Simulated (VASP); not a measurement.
ErH, 4 atoms in the cell. Symmetry: P6_3/mmc, No. 194, hexagonal system. The conventional cell has a = 3.605 Å, b = 3.605 Å, c = 5.315 Å, α = 90.00°, β = 90.00°, γ = 120.00°. Within 3.4 Å of Er (site symmetry -6m2) lie 6 H at 2.47 Å and 6 Er at 3.38 Å. Within 3.3 Å of H (site symmetry -3m) lie 6 Er at 2.47 Å and 2 H at 2.66 Å. The cell was generated, and may not be a known phase.

```yaml
Program: VASP 6.6.1
Task: single point
Functional: PBE
Potentials_or_basis: VASP PAW PBE potentials, release 64 (Er, H)
Cutoff: 690 eV
k_mesh: 6 × 6 × 4
Occupations: gaussian, width 0.1 eV
Spin: no spin polarisation
Dipole_correction: no
Second_try: not_converged
Further_INCAR_settings: ALGO = All; EDIFF = 1e-06; NBANDS = 31
```

Potentials or basis: VASP PAW PBE potentials, release 64 (Er, H).

Run with:

```sh
$ cat potpaw_PBE.64/Er/POTCAR potpaw_PBE.64/H/POTCAR > POTCAR
$ mpirun -np 4 vasp_std > vasp.out
```

Hardware: 4 MPI ranks on AMD EPYC 7R13 Processor (Zen 3), with other jobs on the host.

Q: How long does it take, and how much memory?

A: Run time: 2.6 min on 4 MPI ranks on AMD EPYC 7R13 Processor (Zen 3) (shared host), peak memory 0.26 GiB a rank. Counts: scf iterations 83, k points 21.
